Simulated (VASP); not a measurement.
# Cd2TeO (P6/mmm) in VASP: notebook

Runs on Cd2TeO. Level: PBE. Tasks: single point.

Program: VASP 6.6.1. These are calculated values, not measurements. Logs are shortened: lines on timing, memory, paths and dates and some standing lists are left out, and cuts for length are marked.

### Step 1. The cell of the first run

It takes space group P6/mmm (No. 191, hexagonal). Conventional cell: a = 3.484 Å, b = 3.484 Å, c = 9.713 Å, α = 90.00°, β = 90.00°, γ = 120.00°. Within 2.6 Å of Cd (site symmetry 6mm) lie 1 O at 1.98 Å. Within 3.8 Å of Te (site symmetry 6/mmm) lie 2 Cd at 2.88 Å and 6 Te at 3.48 Å. O (site symmetry 6/mmm) has 2 Cd at 1.98 Å within 2.6 Å.

The cell was generated, and may not be a known phase.

### Step 2. Single point, PBE

Input file INCAR:

```
PREC = Accurate ; ENCUT = 600
EDIFF = 1E-6 ; ISMEAR = 0
SIGMA = 0.15 ; LREAL = F
LASPH = T ; NELM = 120
ALGO = Normal ; ISIF = 2
LWAVE = F ; LCHARG = T
GGA = PE ; LELF = T
LVHAR = T ; NBANDS = 26
GGA_COMPAT = F
```

Input file KPOINTS:

```
regular mesh
0
Gamma
  5 5 2
```

Input file POSCAR:

```
Cd2TeO
1.0
    3.4839644372      0.0000000000      0.0000000000
   -1.7419822186      3.0172017085      0.0000000000
    0.0000000000      0.0000000000      9.7126259560
Cd Te O
2 1 1
Direct
    0.0000000000      0.0000000000      0.7966000266
    0.0000000000      0.0000000000      0.2033999734
    0.0000000000      0.0000000000      0.5000000000
    0.0000000000      0.0000000000      0.0000000000
```

Potentials or basis: VASP PAW PBE potentials, release 64 (Cd, Te, O).

Run with:

```sh
$ cat potpaw_PBE.64/Cd/POTCAR potpaw_PBE.64/Te/POTCAR potpaw_PBE.64/O/POTCAR > POTCAR
$ mpirun -np 1 vasp_std > vasp.out
```

OUTCAR:

```text
PREC = Accurate
   ENCUT = 600
   EDIFF = 1E-6
   ISMEAR = 0
   LREAL = F
   LASPH = T
   NELM = 120
   ISIF = 2
   GGA = PE

 ion  position               nearest neighbor table
   1  0.000  0.000  0.797-   4 1.98   3 2.88
   2  0.000  0.000  0.203-   4 1.98   3 2.88
   3  0.000  0.000  0.500-   1 2.88   2 2.88
   4  0.000  0.000  0.000-   1 1.98   2 1.98

  LATTYP: Found a hexagonal cell.
 ALAT       =     3.4839644372
 C/A-ratio  =     2.7878085816

  Lattice vectors:

 A1 = (   3.4839644372,   0.0000000000,   0.0000000000)
 A2 = (  -1.7419822186,   3.0172017085,   0.0000000000)
 A3 = (   0.0000000000,   0.0000000000,   9.7126259560)

Analysis of symmetry for initial positions (statically):
=====================================================================
 Subroutine PRICEL returns:
 Original cell was already a primitive cell.

 Routine SETGRP: Setting up the symmetry group for a
 hexagonal supercell.

 Subroutine GETGRP returns: Found 24 space group operations
 (whereof 24 operations were pure point group operations)
 out of a pool of 24 trial point group operations.

The static configuration has the point symmetry D_6h.

Analysis of symmetry for dynamics (positions and initial velocities):
=====================================================================
 Subroutine PRICEL returns:
 Original cell was already a primitive cell.

 Routine SETGRP: Setting up the symmetry group for a
 hexagonal supercell.

 Subroutine GETGRP returns: Found 24 space group operations
 (whereof 24 operations were pure point group operations)
 out of a pool of 24 trial point group operations.

The dynamic configuration has the point symmetry D_6h.

 Subroutine INISYM returns: Found 24 space group operations
 (whereof 24 operations are pure point group operations),
 and found     1 'primitive' translations

----------------------------------------------------------------------------------------

                                     Primitive cell

  volume of cell :     102.0974

  direct lattice vectors                    reciprocal lattice vectors
     3.483964437  0.000000000  0.000000000     0.287029336  0.165716465  0.000000000
    -1.741982219  3.017201709  0.000000000     0.000000000  0.331432929  0.000000000
     0.000000000  0.000000000  9.712625956     0.000000000  0.000000000  0.102958768

  length of vectors
     3.483964437  3.483964437  9.712625956     0.331432929  0.331432929  0.102958768

  position of ions in fractional coordinates (direct lattice)
[... 68 lines left out ...]
   EDIFF  = 0.1E-05   stopping-criterion for ELM
   LREAL  =      F    real-space projection
   EDIFFG = 0.1E-04   stopping-criterion for IOM
   NSW    =      0    number of steps for IOM
   IBRION =     -1    ionic relax: 0-MD 1-quasi-New 2-CG
   NFREE  =      0    steps in history (QN), initial steepest desc. (CG)
   ISIF   =      2    stress and relaxation
   ISYM   =      2    0-nonsym 1-usesym 2-fastsym
   POTIM  = 0.5000    time-step for ionic-motion
   TEBEG  =    0.0;   TEEND  =   0.0 temperature during run
   PSTRESS=    0.0 pullay stress
   NELECT =      36.0000    total number of electrons
   NUPDOWN=      -1.0000    fix difference up-down
   EMIN   =  10.00;   EMAX   =-10.00  energy-range for DOS
   EFERMI =   0.00;   METHOD = LEGACY
   ISMEAR =     0;   SIGMA  =   0.15  broadening in eV -4-tet -1-fermi 0-gaus
   EFERMI_NEDOS =   21; number of points for ismear=-14 and -15
   IALGO  =     38    algorithm
   IMIX   =      4    mixing-type and parameters
     AMIX     =   0.40;   BMIX     =  1.00
     AMIX_MAG =   1.60;   BMIX_MAG =  1.00
  volume/ion in A,a.u.               =      25.52       172.25
  Fermi-wavevector in a.u.,A,eV,Ry     =   1.156567  2.185595 18.199792  1.337647
  Thomas-Fermi vector in A             =   2.293186
   LORBIT       =      0    0 simple, 1 ext, 2 COOP (PROOUT), +10 PAW based schemes
   GGA     = PE    functional components
   LHFCALC =     F    Hartree Fock is set to
   AEXX    =    0.0000 exact exchange contribution
   IVDW    =     0    specifies the selected vdW correction
   LEPSILON=     F    determine dielectric tensor
   LRPA    =     F    only Hartree local field effects (RPA)
 non-spin polarized calculation
 Gauss-broadening in eV      SIGMA  =   0.15
  energy-cutoff  :      600.00
  volume of cell :      102.10
 maximum number of plane-waves:      3424
 NGX is ok and might be reduce to    28

 number of electron      36.0000000 magnetization

 Free energy of the ion-electron system (eV)
  ---------------------------------------------------
  ext. energy  EPLUGINS =         0.00000000
  ---------------------------------------------------
  free energy    TOTEN  =        -9.42060791 eV

  energy without entropy =       -9.41256745  energy(sigma->0) =       -9.41658768

 E-fermi :   2.3031     XC(G=0):  -9.2891

 val. band max:        2.0896760403   @ k =   0.0000   0.0000   0.5000
 cond. band min:       2.3998749937   @ k =   0.2000   0.2000   0.5000
 fundamental gap:      0.3101989535
 Fermi energy:         2.3031424677

 k-point     1 :       0.0000    0.0000    0.0000
  band No.  band energies     occupation
      1     -14.5815      2.00000
      2     -10.3244      2.00000
      3      -7.0191      2.00000
      4      -6.2118      2.00000
      5      -6.2118      2.00000
      6      -6.2087      2.00000
[... 279 lines left out ...]
     25       8.7105      0.00000
     26      10.7842      0.00000

------------------------ aborting loop because EDIFF is reached ----------------------------------------

  FORCE on cell =-STRESS in cart. coord.  units (eV):
  Direction    XX          YY          ZZ          XY          YZ          ZX
  --------------------------------------------------------------------------------------
  -------------------------------------------------------------------------------------
  Total       -0.0559751     -0.0559751      1.1464131      0.0000000      0.0000000     -0.0000000
  in kB       -0.8783963     -0.8783963     17.9902419      0.0000000      0.0000000     -0.0000000
  external PRESSURE =       5.4111497 kB  Pullay stress =       0.0000000 kB

 VOLUME and BASIS-vectors are now :
 -----------------------------------------------------------------------------
  energy-cutoff  :      600.00
  volume of cell :      102.10
      direct lattice vectors                 reciprocal lattice vectors
     3.483964437  0.000000000  0.000000000     0.287029336  0.165716465  0.000000000
    -1.741982219  3.017201709  0.000000000     0.000000000  0.331432929  0.000000000
     0.000000000  0.000000000  9.712625956     0.000000000  0.000000000  0.102958768

 POSITION                                       TOTAL-FORCE (eV/Angst)
 -----------------------------------------------------------------------------------
      0.00000      0.00000      7.73708        -0.000000      0.000000     -0.257667
      0.00000      0.00000      1.97555         0.000000     -0.000000      0.257667
      0.00000      0.00000      4.85631         0.000000     -0.000000      0.000000
      0.00000      0.00000      0.00000         0.000000     -0.000000      0.000000
 -----------------------------------------------------------------------------------
    total drift:                               -0.000000     -0.000000     -0.000000

  FREE ENERGIE OF THE ION-ELECTRON SYSTEM (eV)
  ---------------------------------------------------
  free  energy   TOTEN  =        -9.4206079112 eV

  energy  without entropy=       -9.4125674475  energy(sigma->0) =       -9.41658768
```

OSZICAR:

```text
N       E                     dE             d eps       ncg     rms          rms(c)
DAV:   1     0.256266305718E+03    0.25627E+03   -0.18628E+04   520   0.142E+03
DAV:   2     0.221254402895E+01   -0.25405E+03   -0.24289E+03   578   0.327E+02
DAV:   3    -0.131976933454E+02   -0.15410E+02   -0.15094E+02   612   0.782E+01
DAV:   4    -0.133724663366E+02   -0.17477E+00   -0.17457E+00   640   0.748E+00
DAV:   5    -0.133739631390E+02   -0.14968E-02   -0.14968E-02   602   0.646E-01    0.150E+01
DAV:   6    -0.977658925830E+01    0.35974E+01   -0.12746E+01   656   0.365E+01    0.920E+00
DAV:   7    -0.964381323713E+01    0.13278E+00   -0.38796E+00   596   0.991E+00    0.599E+00
DAV:   8    -0.943544723319E+01    0.20837E+00   -0.48000E-01   576   0.543E+00    0.135E+00
DAV:   9    -0.942054556195E+01    0.14902E-01   -0.14383E-01   564   0.230E+00    0.435E-01
DAV:  10    -0.942020189030E+01    0.34367E-03   -0.92450E-03   598   0.589E-01    0.201E-01
DAV:  11    -0.942060850258E+01   -0.40661E-03   -0.16963E-03   556   0.234E-01    0.699E-02
DAV:  12    -0.942060496400E+01    0.35386E-05   -0.34132E-04   560   0.957E-02    0.334E-02
DAV:  13    -0.942060901316E+01   -0.40492E-05   -0.12692E-04   592   0.693E-02    0.128E-02
DAV:  14    -0.942060805258E+01    0.96058E-06   -0.17028E-05   564   0.235E-02    0.459E-03
DAV:  15    -0.942060791118E+01    0.14141E-06   -0.27330E-06   458   0.934E-03
   1 F= -.94206079E+01 E0= -.94165877E+01  d E =-.804046E-02
```

Run time: 63 s. Hardware: 1 thread of Intel Xeon 8481C, shared host; peak memory 0.25 GiB.

Results:

```
Free energy            : -9.4206 eV
Pressure               : 0.5 GPa
Largest force          : 0.258 eV/Å
Band gap on the k mesh : zero (bands 18 and 19 overlap by 2.59 eV)
```

Forces on the atoms (eV/Å):
```
Cd   0.000  0.000 -0.258
Cd   0.000  0.000  0.258
Te   0.000  0.000  0.000
O    0.000  0.000  0.000
```

Stress tensor (GPa, compression positive):
```
-0.09  0.00  0.00
 0.00 -0.09  0.00
 0.00  0.00  1.80
```

Levels at points of the mesh, in eV from the Fermi level:
```tsv
k point	band 15	band 16	band 17	band 18	band 19	band 20	band 21	band 22
(0.00, 0.00, 0.00)	-3.27	-0.44	-0.44	2.04	2.04	2.15	4.14	7.59
(0.00, 0.00, 0.50)	-0.69	-0.44	-0.44	-0.21	2.02	2.02	6.18	6.70
```

Caveat: the k points lie up to 0.42 Å⁻¹ apart, too coarse for converged energies and pressures of a metal; spin-orbit coupling is left out, which moves the levels of the heavy elements.

### Step 3. Single point, PBE

This run uses another cell than the first one, of 24.72 Å³/atom.

Input file INCAR:

```
ALGO = Normal ; EDIFF = 1E-6
ENCUT = 600 ; GGA = PE
GGA_COMPAT = False ; ISIF = 2
ISMEAR = 0 ; LASPH = True
LCHARG = False ; LREAL = False
LWAVE = False ; NBANDS = 26
NELM = 120 ; PREC = Accurate
SIGMA = 0.15
```

Input file KPOINTS:

```
k-points
0
Gamma
  4 4 3
```

Input file POSCAR:

```
Cd2TeO
1.0
    5.1997468801      0.0000000032      0.0000000000
   -2.5998734428      4.5031128898      0.0000000000
    0.0000000000      0.0000000000      4.2235341786
Cd Te O
2 1 1
Direct
    0.3333333333      0.6666666667      0.5000000000
    0.6666666667      0.3333333333      0.5000000000
    0.0000000000      0.0000000000      0.0000000000
    0.0000000000      0.0000000000      0.5000000000
```

Potentials or basis: VASP PAW PBE potentials, release 64 (Cd, Te, O).

Run with:

```sh
$ cat potpaw_PBE.64/Cd/POTCAR potpaw_PBE.64/Te/POTCAR potpaw_PBE.64/O/POTCAR > POTCAR
$ mpirun -np 1 vasp_std > vasp.out
```

Wall time 33 s (1 thread of Intel Xeon 8481C, shared host); peak memory 0.26 GiB.

Results (log left out):

| Item | Value |
| --- | --- |
| Free energy | -9.6578 eV |
| Pressure | 0.1 GPa |
| Band gap on the k mesh | zero (bands 18 and 19 overlap by 0.86 eV) |

Stress tensor (GPa, compression positive):
```
 0.45  0.00  0.00
 0.00  0.45  0.00
 0.00  0.00 -0.53
```

Levels at points of the mesh, in eV from the Fermi level:
```
           k point  band 13  band 14  band 15  band 16  band 17  band 18  band 19  band 20  band 21  band 22
(0.00, 0.00, 0.00)    -6.96    -3.99    -3.99    -3.90     0.33     0.33     1.77     1.77     1.91     3.37
(0.50, 0.00, 0.00)    -6.82    -5.83    -4.54    -1.94    -1.22     0.06     1.14     3.84     4.29     4.78
```

Caveat: the k points lie up to 0.50 Å⁻¹ apart, too coarse for converged energies and pressures of a metal; spin-orbit coupling is left out, which moves the levels of the heavy elements.

The gap in the log of VASP goes by the Fermi energy; the results here count the filled bands.